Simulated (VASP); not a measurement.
# Hf (P6_3/mmc) in VASP: notebook

The runs below take Hf through relaxation of shape and atoms at fixed volume, single point, with r2SCAN.

Everything below comes from runs of VASP 6.6.1. Logs are shortened: lines on timing, memory, paths and dates and some standing lists are left out, and cuts for length are marked.

## Step 1: The cell of the first run

Symmetry: P6_3/mmc, No. 194, hexagonal system. Conventional cell: a = 2.855 Å, b = 2.855 Å, c = 4.562 Å, α = 90.00°, β = 90.00°, γ = 120.00°. Hf (site symmetry -6m2) has 12 Hf at 2.81 to 2.86 Å within 3.7 Å.

## Step 2: Relaxation of shape and atoms at fixed volume, r2SCAN (16.10 Å³/atom)

Input file POSCAR:

```
Hf
1.0
    2.8552631111      0.0000000000      0.0000000000
   -1.4276315556      2.4727303887      0.0000000000
    0.0000000000      0.0000000000      4.5618143679
Hf
2
Direct
    0.3333333333      0.6666666667      0.2500000000
    0.6666666667      0.3333333333      0.7500000000
```

Input file INCAR.step1:

```
PREC = Accurate
ENCUT = 600
ISMEAR = 0
SIGMA = 0.05
LREAL = False
LASPH = True
NELM = 100
GGA = PE
ALGO = Normal
EDIFF = 1E-4
LWAVE = True
LCHARG = False
```

Input file INCAR.step2:

```
PREC = Accurate
ENCUT = 600
EDIFF = 1E-6
ISMEAR = 0
SIGMA = 0.05
LREAL = False
LASPH = True
NELM = 100
ALGO = Normal
ISIF = 4
LWAVE = False
LCHARG = False
METAGGA = R2SCAN
LMIXTAU = True
IBRION = 2
NSW = 60
EDIFFG = -0.01
ISTART = 1
```

Input file KPOINTS:

```
regular mesh
0
Gamma
  18 18 10
```

Potentials or basis: VASP PAW PBE potentials, release 64 (Hf_pv).

Started as:

```bash
$ cat potpaw_PBE.64/Hf_pv/POTCAR > POTCAR
$ cp INCAR.step1 INCAR
$ mpirun -np 1 vasp_std > vasp.out
$ cp INCAR.step2 INCAR
$ mpirun -np 1 vasp_std > vasp.out
```

OUTCAR:

```text
PREC = Accurate
   ENCUT = 600
   EDIFF = 1E-6
   ISMEAR = 0
   LREAL = False
   LASPH = True
   NELM = 100
   ISIF = 4
   METAGGA = R2SCAN
   IBRION = 2
   NSW = 60
   EDIFFG = -0.01
   ISTART = 1

 ion  position               nearest neighbor table
   1  0.333  0.667  0.250-   2 2.81   2 2.81   2 2.81   2 2.81   2 2.81   2 2.81
   2  0.667  0.333  0.750-   1 2.81   1 2.81   1 2.81   1 2.81   1 2.81   1 2.81

  LATTYP: Found a hexagonal cell.
 ALAT       =     2.8552631111
 C/A-ratio  =     1.5976861643

  Lattice vectors:

 A1 = (   2.8552631111,   0.0000000000,   0.0000000000)
 A2 = (  -1.4276315556,   2.4727303887,   0.0000000000)
 A3 = (   0.0000000000,   0.0000000000,   4.5618143679)

Analysis of symmetry for initial positions (statically):
=====================================================================
 Subroutine PRICEL returns:
 Original cell was already a primitive cell.

 Routine SETGRP: Setting up the symmetry group for a
 hexagonal supercell.

 Subroutine GETGRP returns: Found 24 space group operations
 (whereof 12 operations were pure point group operations)
 out of a pool of 24 trial point group operations.

The static configuration has the point symmetry D_3d.
 The point group associated with its full space group is D_6h.

Analysis of symmetry for dynamics (positions and initial velocities):
=====================================================================
 Subroutine PRICEL returns:
 Original cell was already a primitive cell.

 Routine SETGRP: Setting up the symmetry group for a
 hexagonal supercell.

 Subroutine GETGRP returns: Found 24 space group operations
 (whereof 12 operations were pure point group operations)
 out of a pool of 24 trial point group operations.

The dynamic configuration has the point symmetry D_3d.
 The point group associated with its full space group is D_6h.

 Subroutine INISYM returns: Found 24 space group operations
 (whereof 12 operations are pure point group operations),
 and found     1 'primitive' translations

----------------------------------------------------------------------------------------

                                     Primitive cell

  volume of cell :      32.2078

  direct lattice vectors                    reciprocal lattice vectors
     2.855263111  0.000000000  0.000000000     0.350230420  0.202205628  0.000000000
    -1.427631556  2.472730389  0.000000000     0.000000000  0.404411255  0.000000000
     0.000000000  0.000000000  4.561814368     0.000000000  0.000000000  0.219211024

  length of vectors
     2.855263111  2.855263111  4.561814368     0.404411255  0.404411255  0.219211024

  position of ions in fractional coordinates (direct lattice)
     0.333333333  0.666666667  0.250000000
     0.666666667  0.333333333  0.750000000

  ion indices of the primitive-cell ions
   primitive index   ion index
                 1           1
                 2           2

----------------------------------------------------------------------------------------

 KPOINTS: regular mesh

Automatic generation of k-mesh.
 Grid dimensions read from file:
 generate k-points for:   18   18   10

 Generating k-lattice:

  Cartesian coordinates                     Fractional coordinates (reciprocal lattice)
     0.019457246  0.011233646  0.000000000     0.055555556  0.000000000  0.000000000
     0.000000000  0.022467292  0.000000000     0.000000000  0.055555556  0.000000000
     0.000000000  0.000000000  0.021921102     0.000000000  0.000000000  0.100000000

  Length of vectors
     0.022467292  0.022467292  0.021921102

  Shift w.r.t. Gamma in fractional coordinates (k-lattice)
     0.000000000  0.000000000  0.000000000

 Subroutine IBZKPT returns following result:
 ===========================================

 Found    222 irreducible k-points:

 Following reciprocal coordinates:
            Coordinates               Weight
  0.000000  0.000000  0.000000      1.000000
  0.055556 -0.000000  0.000000      6.000000
  0.111111 -0.000000  0.000000      6.000000
  0.166667 -0.000000  0.000000      6.000000
  0.222222  0.000000  0.000000      6.000000
  0.277778  0.000000  0.000000      6.000000
[... 16 lines left out ...]
  0.333333  0.111111  0.000000     12.000000
  0.388889  0.111111  0.000000     12.000000
 [... further k-points ...]
   k-points           NKPTS =    222   k-points in BZ     NKDIM =    222   number of bands    NBANDS=     14
   number of dos      NEDOS =    301   number of ions     NIONS =      2
   total plane-waves  NPLWV =  20736
   dimension x,y,z NGX =    24 NGY =   24 NGZ =   36
   dimension x,y,z NGXF=    48 NGYF=   48 NGZF=   72
   ions per type =               2
   NGX,Y,Z   is equivalent  to a cutoff of  13.97, 13.97, 13.12 a.u.
   NGXF,Y,Z  is equivalent  to a cutoff of  27.95, 27.95, 26.24 a.u.
 SYSTEM =  unknown system
   PREC   = accura    normal or accurate (medium, high low for compatibility)
   ISTART =      1    job   : 0-new  1-cont  2-samecut
   ICHARG =      0    charge: 1-file 2-atom 10-const
   ISPIN  =      1    spin polarized calculation?
   LNONCOLLINEAR =      F non collinear calculations
   LSORBIT =      F    spin-orbit coupling
   LASPH  =      T    aspherical Exc in radial PAW
   ENCUT  =  600.0 eV  44.10 Ry    6.64 a.u.   5.70  5.70  9.11*2*pi/ulx,y,z
   NELM   =    100;   NELMIN=  2; NELMDL=  0     # of ELM steps
   EDIFF  = 0.1E-05   stopping-criterion for ELM
   LREAL  =      F    real-space projection
   EDIFFG = -.1E-01   stopping-criterion for IOM
   NSW    =     60    number of steps for IOM
   IBRION =      2    ionic relax: 0-MD 1-quasi-New 2-CG
   NFREE  =      1    steps in history (QN), initial steepest desc. (CG)
   ISIF   =      4    stress and relaxation
   ISYM   =      2    0-nonsym 1-usesym 2-fastsym
   POTIM  = 0.5000    time-step for ionic-motion
   TEBEG  =    0.0;   TEEND  =   0.0 temperature during run
   PSTRESS=    0.0 pullay stress
   NELECT =      20.0000    total number of electrons
   NUPDOWN=      -1.0000    fix difference up-down
   EMIN   =  10.00;   EMAX   =-10.00  energy-range for DOS
   EFERMI =   0.00;   METHOD = LEGACY
   ISMEAR =     0;   SIGMA  =   0.05  broadening in eV -4-tet -1-fermi 0-gaus
   EFERMI_NEDOS =   21; number of points for ismear=-14 and -15
   IALGO  =     38    algorithm
   IMIX   =      4    mixing-type and parameters
     AMIX     =   0.40;   BMIX     =  1.00
     AMIX_MAG =   1.60;   BMIX_MAG =  1.00
  volume/ion in A,a.u.               =      16.10       108.67
  Fermi-wavevector in a.u.,A,eV,Ry     =   1.396683  2.639349 26.541221  1.950725
  Thomas-Fermi vector in A             =   2.520014
   LORBIT       =      0    0 simple, 1 ext, 2 COOP (PROOUT), +10 PAW based schemes
   METAGGA = R2SCAN    functional components
   LHFCALC =     F    Hartree Fock is set to
   AEXX    =    0.0000 exact exchange contribution
   IVDW    =     0    specifies the selected vdW correction
   LEPSILON=     F    determine dielectric tensor
   LRPA    =     F    only Hartree local field effects (RPA)
 conjugate gradient relaxation of ions
 non-spin polarized calculation
 Gauss-broadening in eV      SIGMA  =   0.05
  energy-cutoff  :      600.00
  volume of cell :       32.21
 maximum number of plane-waves:      1093
 NGX is ok and might be reduce to    24

--------------------------------------- Ionic step        1  -------------------------------------------

 number of electron      20.0000000 magnetization

 Free energy of the ion-electron system (eV)
  ---------------------------------------------------
  ext. energy  EPLUGINS =         0.00000000
  ---------------------------------------------------
  free energy    TOTEN  =       -88.44029637 eV

  energy without entropy =      -88.43867610  energy(sigma->0) =      -88.43948623

------------------------ aborting loop because EDIFF is reached ----------------------------------------

  FORCE on cell =-STRESS in cart. coord.  units (eV):
  Direction    XX          YY          ZZ          XY          YZ          ZX
  --------------------------------------------------------------------------------------
  -------------------------------------------------------------------------------------
  Total       12.1824577     12.1824577     12.3285295     -0.0000000     -0.0000000      0.0000000
  in kB      606.0172486    606.0172486    613.2836030     -0.0000000     -0.0000000      0.0000000
  external PRESSURE =     608.4393668 kB  Pullay stress =       0.0000000 kB

 VOLUME and BASIS-vectors are now :
 -----------------------------------------------------------------------------
  energy-cutoff  :      600.00
  volume of cell :       32.21
      direct lattice vectors                 reciprocal lattice vectors
     2.855263111  0.000000000  0.000000000     0.350230420  0.202205628  0.000000000
    -1.427631556  2.472730389  0.000000000     0.000000000  0.404411255  0.000000000
     0.000000000  0.000000000  4.561814368     0.000000000  0.000000000  0.219211024

 POSITION                                       TOTAL-FORCE (eV/Angst)
 -----------------------------------------------------------------------------------
     -0.00000      1.64849      1.14045        -0.000000      0.000000      0.000000
      1.42763      0.82424      3.42136         0.000000     -0.000000      0.000000
 -----------------------------------------------------------------------------------
    total drift:                                0.000000     -0.000000      0.000000

  FREE ENERGIE OF THE ION-ELECTRON SYSTEM (eV)
  ---------------------------------------------------
  free  energy   TOTEN  =       -88.4402963665 eV

  energy  without entropy=      -88.4386760975  energy(sigma->0) =      -88.43948623

--------------------------------------- Ionic step        2  -------------------------------------------

 number of electron      20.0000000 magnetization

 Free energy of the ion-electron system (eV)
  ---------------------------------------------------
  ext. energy  EPLUGINS =         0.00000000
  ---------------------------------------------------
  free energy    TOTEN  =       -88.44044664 eV

  energy without entropy =      -88.43873128  energy(sigma->0) =      -88.43958896

 E-fermi :   7.4121     XC(G=0): -13.9429

 val. band max:        7.4110096409   @ k =   0.2222   0.1111   0.4000
 cond. band min:       7.4165861305   @ k =   0.1667  -0.0000   0.0000
 fundamental gap:      0.0055764896
 Fermi energy:         7.4120958086

 k-point     1 :       0.0000    0.0000    0.0000
  band No.  band energies     occupation
      1     -25.1389      2.00000
      2     -23.0435      2.00000
      3     -23.0435      2.00000
      4     -22.7299      2.00000
      5     -22.7299      2.00000
      6     -22.7187      2.00000
      7      -1.2833      2.00000
      8       2.3017      2.00000
      9       8.6735      0.00000
     10       8.6735      0.00000
     11       8.9191      0.00000
     12       9.5209      0.00000
     13       9.9551      0.00000
     14       9.9551      0.00000

 k-point     2 :       0.0556   -0.0000    0.0000
  band No.  band energies     occupation
      1     -25.1163      2.00000
      2     -23.1001      2.00000
      3     -23.0614      2.00000
      4     -22.7897      2.00000
      5     -22.7362      2.00000
      6     -22.7279      2.00000
      7      -1.1321      2.00000
      8       2.4452      2.00000
      9       8.2138      0.00000
     10       8.8110      0.00000
     11       9.2214      0.00000
     12       9.2786      0.00000
     13       9.7959      0.00000
     14      10.0872      0.00000
[... 343 lines left out ...]
      1     -24.5776      2.00000
      2     -24.2353      2.00000
      3     -24.2154      2.00000
      4     -23.5965      2.00000
      5     -23.2065      2.00000
      6     -23.0907      2.00000
      7       3.2927      2.00000
      8       3.8518      2.00000
      9       4.1332      2.00000
     10       6.6519      2.00000
     11       7.9965      0.00000
     12       9.0688      0.00000
     13       9.3172      0.00000
     14      13.5373      0.00000

 k-point    24 :       0.3889    0.1111    0.0000
  band No.  band energies     occupation
      1     -24.7121      2.00000
      2     -24.3071      2.00000
      3     -24.0945      2.00000
      4     -23.6601      2.00000
      5     -23.3094      2.00000
      6     -23.1219      2.00000
      7       3.4561      2.00000
      8       3.7472      2.00000
      9       3.8102      2.00000
     10       7.0210      2.00000
     11       7.9858      0.00000
     12       8.7743      0.00000
     13       9.7835      0.00000
     14      14.7127      0.00000

 [... further k-points ...]
[... 5 lines left out ...]
  --------------------------------------------------------------------------------------
  -------------------------------------------------------------------------------------
  Total       12.2175045     12.2175045     12.2027196     -0.0000000      0.0000000      0.0000000
  in kB      607.7606535    607.7606535    607.0251758     -0.0000000      0.0000000      0.0000000
  external PRESSURE =     607.5154943 kB  Pullay stress =       0.0000000 kB

 VOLUME and BASIS-vectors are now :
 -----------------------------------------------------------------------------
  energy-cutoff  :      600.00
  volume of cell :       32.21
      direct lattice vectors                 reciprocal lattice vectors
     2.851913586 -0.000000000  0.000000000     0.350641760  0.202443115  0.000000000
    -1.425956793  2.469829615 -0.000000000     0.000000000  0.404886229  0.000000000
     0.000000000 -0.000000000  4.572536210     0.000000000  0.000000000  0.218697011

 POSITION                                       TOTAL-FORCE (eV/Angst)
 -----------------------------------------------------------------------------------
     -0.00000      1.64655      1.14313         0.000000     -0.000000      0.000000
      1.42596      0.82328      3.42940        -0.000000      0.000000      0.000000
 -----------------------------------------------------------------------------------
    total drift:                                0.000000     -0.000000      0.000000

  FREE ENERGIE OF THE ION-ELECTRON SYSTEM (eV)
  ---------------------------------------------------
  free  energy   TOTEN  =       -88.4404466386 eV

  energy  without entropy=      -88.4387312752  energy(sigma->0) =      -88.43958896

 reached required accuracy - stopping structural energy minimisation
```

Wall time 5.7 min (1 thread of Intel Xeon Platinum 8375C at 2.90GHz (Ice Lake), shared host); peak memory 0.25 GiB.

Results:

```yaml
Free_energy: -88.4404 eV
Energy_gained_by_relaxing: 0.1 meV/atom
Ionic_steps: 2
Pressure_after_relaxing: 60.8 GPa
Band_gap_on_the_k_mesh: zero (bands 10 and 11 overlap by 1.84 eV)
```

Step by step:
```tsv
step	energy change (eV)	largest force (eV/Å)	pressure (GPa)	volume (Å³)
1	0.0000	0.0000	60.84	32.21
2	-0.0002	0.0000	60.75	32.21
```

Final structure:
```
CELL_PARAMETERS angstrom
2.85191 0.00000 0.00000
-1.42596 2.46983 0.00000
0.00000 0.00000 4.57254
ATOMIC_POSITIONS crystal
Hf 0.33333 0.66667 0.25000
Hf 0.66667 0.33333 0.75000
```

Caveat: the PAW data sets were made with another functional, which shifts forces and pressure a little; spin-orbit coupling is left out, which moves the levels of the heavy elements.

[end of part 1 of 2]

The gap in the log of VASP goes by the Fermi energy; the results here count the filled bands.